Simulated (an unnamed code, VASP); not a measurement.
Al: VASP beside the unnamed code

POSCAR

```
Al
1.0
    2.7378842315      0.0000000000      0.0000000000
   -1.3689421157      2.3710772971      0.0000000000
    0.0000000000      0.0000000000      4.8063076364
Al
2
Direct
    0.6666666667      0.3333333333      0.7500000000
    0.3333333333      0.6666666667      0.2500000000
```

Contents of INCAR.step1:

```
SYSTEM = Al
ALGO = Normal
EDIFF = 1E-4
ENCUT = 520
GGA = PE
ISMEAR = 0
LASPH = .TRUE.
LCHARG = .FALSE.
LREAL = .FALSE.
LWAVE = .TRUE.
NBANDS = 10
NELM = 80
PREC = Accurate
SIGMA = 0.15
```

The input INCAR.step2:

```
SYSTEM = Al
ALGO = Normal
EDIFF = 1E-6
ENCUT = 520
ISIF = 2
ISMEAR = 0
ISTART = 1
LASPH = .TRUE.
LCHARG = .FALSE.
LMIXTAU = .TRUE.
LREAL = .FALSE.
LWAVE = .FALSE.
METAGGA = R2SCAN
NBANDS = 10
NELM = 80
PREC = Accurate
SIGMA = 0.15
```

File KPOINTS:

```
k-points
0
G
  24 24 14
  0 0 0
```

Input for the unnamed code:

```yaml
crystal:
  lattice:
    - [2.7378842315, 0.0, 0.0]
    - [-1.3689421157, 2.3710772971, 0.0]
    - [0.0, 0.0, 4.8063076364]
  atoms:
    - { symbol: Al, position: [0.6666666667, 0.3333333333, 0.75] }
    - { symbol: Al, position: [0.3333333333, 0.6666666667, 0.25] }
basis:
  ecutwfc: 500
kpoints:
  mp_grid: { grid: [24, 24, 14] }
hamiltonian:
  xc: r2scan
scf:
  occupations: { method: gaussian, width: 0.15 }
output:
  forces: true
  stress: true
  eigenvalues: true
```

Change from the starting cell: strain -0.025 along x and y, +0.025 along z, atoms carried along.

Alike in both runs: task single point; functional r2SCAN; k mesh 24 × 24 × 14; occupations gaussian, width 0.15 eV; no spin polarisation.

```csv
,VASP,unnamed code
version,VASP 6.6.1,unnamed code
potentials or method,"VASP PAW PBE potentials, release 64 (Al)","scalar-relativistic, plane waves, PAW"
plane-wave cutoff (eV),520,500
valence electrons in the cell,6,6
```

```csv
,VASP,unnamed code,unnamed code less VASP
gap on the k mesh at the Fermi level (eV),none,none,-
pressure (GPa),2.8,3.1,+0.34
"traceless stress, the component that is largest in VASP (GPa)",-4.38,-4.39,-0.014
```

VASP's potentials were made for PBE, not for r2SCAN. A gap of «none» marks a metal or a gap that the smearing closes.

Run times:

|  | VASP | unnamed code |
| --- | --- | --- |
| wall time | not given | 14 s |
| run on | 1 core | 2 threads |
| processor | virtual AMD Turin | Intel Xeon at 2.5 GHz (Skylake/Cascade Lake) |
| launch command | `mpirun -np 1 vasp_std > vasp.out` | `dft run input.yaml --threads 2 --pin off --max-ram 5120MiB --backend cpu --events-out ev --progress --plain --runs-dir out` |

Each time is that of a single run on a shared host, so it is rough. A run may also have computed things that aren't shown. The unnamed code was a development build. These times show the scale of the cost.
